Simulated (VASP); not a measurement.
# In (I4/mmm) in VASP: relaxation of cell and atoms with PBE

Aim: the relaxation of cell and atoms of In with PBE.

All numbers are computed with VASP 6.6.1; they aren't measurements. Logs are shortened: lines on timing, memory, paths and dates and some standing lists are left out, and cuts for length are marked.

## (1) The cell of the first run

The structure is tetragonal, space group I4/mmm (No. 139). The conventional cell has a = 3.330 Å, b = 3.330 Å, c = 4.826 Å, α = 90.00°, β = 90.00°, γ = 90.00°. Within 4.4 Å of In (site symmetry 4/mmm) lie 12 In at 3.33 to 3.37 Å.

## (2) Relaxation of cell and atoms, PBE (atoms taken out)

The input, INCAR:

```
ALGO = Normal
EDIFF = 1E-7
EDIFFG = -0.025
ENCUT = 500
GGA = PE
GGA_COMPAT = False
IBRION = 2
ISIF = 3
ISMEAR = 0
LASPH = True
LCHARG = False
LREAL = False
LWAVE = False
NELM = 120
NELMIN = 4
NSW = 90
PREC = Accurate
SIGMA = 0.1
```

The input, KPOINTS:

```
k-points
0
Gamma
  14 14 14
```

The input, POSCAR:

```
In
1.0
   -1.6647909954      1.6647909954      2.4130392221
    1.6647909954     -1.6647909954      2.4130392221
    1.6647909954      1.6647909954     -2.4130392221
In
1
Direct
    0.0000000000      0.0000000000      0.0000000000
```

Potentials or basis: VASP PAW PBE potentials, release 64 (In_d).

On the command line:

```console
cat potpaw_PBE.64/In_d/POTCAR > POTCAR
mpirun -np 1 vasp_std > vasp.out
```

OUTCAR:

```text
EDIFF = 1E-7
   EDIFFG = -0.025
   ENCUT = 500
   GGA = PE
   IBRION = 2
   ISIF = 3
   ISMEAR = 0
   LASPH = True
   LREAL = False
   NELM = 120
   NELMIN = 4
   NSW = 90
   PREC = Accurate

 ion  position               nearest neighbor table
   1  0.000  0.000  0.000-

  LATTYP: Found a body centered tetragonal cell.
 ALAT       =     3.3295819908
 C/A-ratio  =     1.4494547536

  Lattice vectors:

 A1 = (  -1.6647909954,   1.6647909954,   2.4130392221)
 A2 = (   1.6647909954,  -1.6647909954,   2.4130392221)
 A3 = (   1.6647909954,   1.6647909954,  -2.4130392221)

Analysis of symmetry for initial positions (statically):
=====================================================================
 Subroutine PRICEL returns:
 Original cell was already a primitive cell.

 Routine SETGRP: Setting up the symmetry group for a
 body centered tetragonal supercell.

 Subroutine GETGRP returns: Found 16 space group operations
 (whereof 16 operations were pure point group operations)
 out of a pool of 16 trial point group operations.

The static configuration has the point symmetry D_4h.

Analysis of symmetry for dynamics (positions and initial velocities):
=====================================================================
 Subroutine PRICEL returns:
 Original cell was already a primitive cell.

 Routine SETGRP: Setting up the symmetry group for a
 body centered tetragonal supercell.

 Subroutine GETGRP returns: Found 16 space group operations
 (whereof 16 operations were pure point group operations)
 out of a pool of 16 trial point group operations.

The dynamic configuration has the point symmetry D_4h.

 Subroutine INISYM returns: Found 16 space group operations
 (whereof 16 operations are pure point group operations),
 and found     1 'primitive' translations

----------------------------------------------------------------------------------------

                                     Primitive cell

  volume of cell :      26.7512

  direct lattice vectors                    reciprocal lattice vectors
    -1.664790995  1.664790995  2.413039222     0.000000000  0.300338001  0.207207573
     1.664790995 -1.664790995  2.413039222     0.300338001  0.000000000  0.207207573
     1.664790995  1.664790995 -2.413039222     0.300338001  0.300338001  0.000000000

  length of vectors
     3.371322649  3.371322649  3.371322649     0.364880656  0.364880656  0.424742075

  position of ions in fractional coordinates (direct lattice)
     0.000000000  0.000000000  0.000000000

  ion indices of the primitive-cell ions
   primitive index   ion index
                 1           1

----------------------------------------------------------------------------------------

 KPOINTS: k-points

Automatic generation of k-mesh.
 Grid dimensions read from file:
 generate k-points for:   14   14   14

 Generating k-lattice:

  Cartesian coordinates                     Fractional coordinates (reciprocal lattice)
     0.000000000  0.021452714  0.014800541     0.071428571  0.000000000  0.000000000
     0.021452714  0.000000000  0.014800541     0.000000000  0.071428571  0.000000000
     0.021452714  0.021452714  0.000000000     0.000000000  0.000000000  0.071428571

  Length of vectors
     0.026062904  0.026062904  0.030338720

  Shift w.r.t. Gamma in fractional coordinates (k-lattice)
     0.000000000  0.000000000  0.000000000

 Subroutine IBZKPT returns following result:
 ===========================================

 Found    244 irreducible k-points:

 Following reciprocal coordinates:
            Coordinates               Weight
  0.000000  0.000000  0.000000      1.000000
  0.071429  0.000000 -0.000000      8.000000
  0.142857  0.000000 -0.000000      8.000000
  0.214286  0.000000 -0.000000      8.000000
  0.285714  0.000000 -0.000000      8.000000
  0.357143  0.000000 -0.000000      8.000000
[... 16 lines left out ...]
  0.214286  0.142857 -0.000000     16.000000
  0.285714  0.142857 -0.000000     16.000000
 [... further k-points ...]
   k-points           NKPTS =    244   k-points in BZ     NKDIM =    244   number of bands    NBANDS=     10
   number of dos      NEDOS =    301   number of ions     NIONS =      1
   total plane-waves  NPLWV =  21952
   dimension x,y,z NGX =    28 NGY =   28 NGZ =   28
   dimension x,y,z NGXF=    56 NGYF=   56 NGZF=   56
   ions per type =               1
   NGX,Y,Z   is equivalent  to a cutoff of  13.81, 13.81, 13.81 a.u.
   NGXF,Y,Z  is equivalent  to a cutoff of  27.61, 27.61, 27.61 a.u.
 SYSTEM =  unknown system
   PREC   = accura    normal or accurate (medium, high low for compatibility)
   ISTART =      0    job   : 0-new  1-cont  2-samecut
   ICHARG =      2    charge: 1-file 2-atom 10-const
   ISPIN  =      1    spin polarized calculation?
   LNONCOLLINEAR =      F non collinear calculations
   LSORBIT =      F    spin-orbit coupling
   LASPH  =      T    aspherical Exc in radial PAW
   ENCUT  =  500.0 eV  36.75 Ry    6.06 a.u.   6.15  6.15  6.15*2*pi/ulx,y,z
   NELM   =    120;   NELMIN=  4; NELMDL= -5     # of ELM steps
   EDIFF  = 0.1E-06   stopping-criterion for ELM
   LREAL  =      F    real-space projection
   EDIFFG = -.3E-01   stopping-criterion for IOM
   NSW    =     90    number of steps for IOM
   IBRION =      2    ionic relax: 0-MD 1-quasi-New 2-CG
   NFREE  =      1    steps in history (QN), initial steepest desc. (CG)
   ISIF   =      3    stress and relaxation
   ISYM   =      2    0-nonsym 1-usesym 2-fastsym
   POTIM  = 0.5000    time-step for ionic-motion
   TEBEG  =    0.0;   TEEND  =   0.0 temperature during run
   PSTRESS=    0.0 pullay stress
   NELECT =      13.0000    total number of electrons
   NUPDOWN=      -1.0000    fix difference up-down
   EMIN   =  10.00;   EMAX   =-10.00  energy-range for DOS
   EFERMI =   0.00;   METHOD = LEGACY
   ISMEAR =     0;   SIGMA  =   0.10  broadening in eV -4-tet -1-fermi 0-gaus
   EFERMI_NEDOS =   21; number of points for ismear=-14 and -15
   IALGO  =     38    algorithm
   IMIX   =      4    mixing-type and parameters
     AMIX     =   0.40;   BMIX     =  1.00
     AMIX_MAG =   1.60;   BMIX_MAG =  1.00
  volume/ion in A,a.u.               =      26.75       180.53
  Fermi-wavevector in a.u.,A,eV,Ry     =   1.287087  2.432242 22.539327  1.656594
  Thomas-Fermi vector in A             =   2.419123
   LORBIT       =      0    0 simple, 1 ext, 2 COOP (PROOUT), +10 PAW based schemes
   GGA     = PE    functional components
   LHFCALC =     F    Hartree Fock is set to
   AEXX    =    0.0000 exact exchange contribution
   IVDW    =     0    specifies the selected vdW correction
   LEPSILON=     F    determine dielectric tensor
   LRPA    =     F    only Hartree local field effects (RPA)
 conjugate gradient relaxation of ions
 non-spin polarized calculation
 Gauss-broadening in eV      SIGMA  =   0.10
  energy-cutoff  :      500.00
  volume of cell :       26.75
 maximum number of plane-waves:       694
 NGX is ok and might be reduce to    28
   NGX = 13   NGY = 13   NGZ = 13

--------------------------------------- Ionic step        1  -------------------------------------------

 number of electron      13.0000000 magnetization

 Free energy of the ion-electron system (eV)
  ---------------------------------------------------
  ext. energy  EPLUGINS =         0.00000000
  ---------------------------------------------------
  free energy    TOTEN  =        -2.55720274 eV

  energy without entropy =       -2.55488054  energy(sigma->0) =       -2.55604164

------------------------ aborting loop because EDIFF is reached ----------------------------------------

  FORCE on cell =-STRESS in cart. coord.  units (eV):
  Direction    XX          YY          ZZ          XY          YZ          ZX
  --------------------------------------------------------------------------------------
  -------------------------------------------------------------------------------------
  Total        0.1091845      0.1091845      0.2455767      0.0000000      0.0000000      0.0000000
  in kB        6.5392477      6.5392477     14.7080132      0.0000000      0.0000000      0.0000000
  external PRESSURE =       9.2621695 kB  Pullay stress =       0.0000000 kB

 VOLUME and BASIS-vectors are now :
 -----------------------------------------------------------------------------
  energy-cutoff  :      500.00
  volume of cell :       26.75
      direct lattice vectors                 reciprocal lattice vectors
    -1.664790995  1.664790995  2.413039222     0.000000000  0.300338001  0.207207573
     1.664790995 -1.664790995  2.413039222     0.300338001  0.000000000  0.207207573
     1.664790995  1.664790995 -2.413039222     0.300338001  0.300338001  0.000000000
[... 211 lines left out ...]
 POSITION                                       TOTAL-FORCE (eV/Angst)
 -----------------------------------------------------------------------------------
      1.63052      1.63052      2.58398        -0.000000      0.000000      0.000000
 -----------------------------------------------------------------------------------
    total drift:                                0.000000     -0.000000      0.000000

  FREE ENERGIE OF THE ION-ELECTRON SYSTEM (eV)
  ---------------------------------------------------
  free  energy   TOTEN  =        -2.5617101385 eV

  energy  without entropy=       -2.5600625779  energy(sigma->0) =       -2.56088636

--------------------------------------- Ionic step        8  -------------------------------------------

 number of electron      12.9999996 magnetization

 Free energy of the ion-electron system (eV)
  ---------------------------------------------------
  ext. energy  EPLUGINS =         0.00000000
  ---------------------------------------------------
  free energy    TOTEN  =        -2.56244405 eV

  energy without entropy =       -2.56028122  energy(sigma->0) =       -2.56136264

 E-fermi :   6.9936     XC(G=0): -10.0163

 val. band max:        6.9880048273   @ k =  -0.4286  -0.4286   0.2143
 cond. band min:       6.9941546650   @ k =  -0.2857   0.4286   0.0714
 fundamental gap:      0.0061498378
 Fermi energy:         6.9935953351

 k-point     1 :       0.0000    0.0000    0.0000
  band No.  band energies     occupation
      1      -7.6992      2.00000
      2      -7.5920      2.00000
      3      -7.5920      2.00000
      4      -7.5377      2.00000
      5      -7.4274      2.00000
      6      -2.2412      2.00000
      7      17.0560      0.00000
      8      17.0560      0.00000
      9      17.2120      0.00000
     10      18.4519      0.00000

 k-point     2 :       0.0714    0.0000   -0.0000
  band No.  band energies     occupation
      1      -7.6914      2.00000
      2      -7.5928      2.00000
      3      -7.5851      2.00000
      4      -7.5359      2.00000
      5      -7.4305      2.00000
      6      -2.1336      2.00000
      7      15.7905      0.00000
      8      16.8816      0.00000
      9      16.9335      0.00000
     10      18.2191      0.00000
[... 274 lines left out ...]
 k-point    24 :       0.2857    0.1429   -0.0000
  band No.  band energies     occupation
      1      -7.6323      2.00000
      2      -7.6163      2.00000
      3      -7.5516      2.00000
      4      -7.4468      2.00000
      5      -7.4006      2.00000
      6       0.4663      2.00000
      7       8.0382      0.00000
      8      12.0771      0.00000
      9      14.6528      0.00000
     10      17.6997      0.00000

 [... further k-points ...]
[... 5 lines left out ...]
  --------------------------------------------------------------------------------------
  -------------------------------------------------------------------------------------
  Total       -0.0179614     -0.0179614     -0.0192954      0.0000000     -0.0000000      0.0000000
  in kB       -1.0458998     -1.0458998     -1.1235810      0.0000000     -0.0000000      0.0000000
  external PRESSURE =      -1.0717935 kB  Pullay stress =       0.0000000 kB

 VOLUME and BASIS-vectors are now :
 -----------------------------------------------------------------------------
  energy-cutoff  :      500.00
  volume of cell :       27.51
      direct lattice vectors                 reciprocal lattice vectors
    -1.646606654  1.646606654  2.537005304     0.000000000  0.303654791  0.197082757
     1.646606654 -1.646606654  2.537005304     0.303654791  0.000000000  0.197082757
     1.646606654  1.646606654 -2.537005304     0.303654791  0.303654791  0.000000000

 POSITION                                       TOTAL-FORCE (eV/Angst)
 -----------------------------------------------------------------------------------
      0.00000      0.00000      0.00000        -0.000000     -0.000000      0.000000
 -----------------------------------------------------------------------------------
    total drift:                                0.000000     -0.000000     -0.000000

  FREE ENERGIE OF THE ION-ELECTRON SYSTEM (eV)
  ---------------------------------------------------
  free  energy   TOTEN  =        -2.5624440484 eV

  energy  without entropy=       -2.5602812232  energy(sigma->0) =       -2.56136264

 reached required accuracy - stopping structural energy minimisation
```

Wall time 8.8 min (1 thread of Intel Xeon 8259CL, shared host); peak memory 0.22 GiB.

Results:

```
Free energy                           : -2.5624 eV
Relaxed volume                        : 27.51 Å³/atom
Relaxed cell                          : a = 3.444 Å, b = 3.444 Å, c = 3.444 Å, α = 122.87°, β = 122.87°, γ = 85.10°
Space group after relaxing (to 0.1 Å) : I4/mmm (No. 139)
Energy gained by relaxing             : 5.2 meV/atom
Ionic steps                           : 8
Pressure after relaxing               : -0.1 GPa
Band gap on the k mesh                : zero (an odd number of electrons rules out a gap without spin polarisation)
```

The path:
| step | energy change (eV) | largest force (eV/Å) | pressure (GPa) | volume (Å³) |
| --- | --- | --- | --- | --- |
| 1 | 0.0000 | 0.0000 | 0.93 | 26.75 |
| 2 | -0.0025 | 0.0000 | 0.06 | 27.35 |
| 3 | -0.0026 | 0.0000 | -0.11 | 27.50 |
| 4 | -0.0026 | 0.0000 | -0.16 | 27.54 |
| 5 | -0.0033 | 0.0000 | -0.15 | 27.54 |
| 6 | -0.0048 | 0.0000 | -0.14 | 27.53 |
| 7 | -0.0045 | 0.0000 | -0.01 | 27.48 |
| 8 | -0.0052 | 0.0000 | -0.11 | 27.51 |

Final structure:
```
In
1.0
    -1.64661    1.64661    2.53701
     1.64661   -1.64661    2.53701
     1.64661    1.64661   -2.53701
In
1
Direct
  0.00000 0.00000 0.00000
```

Caveat: the cell differs from its parent crystal (atoms taken out); spin-orbit coupling is left out, which moves the levels of the heavy elements.
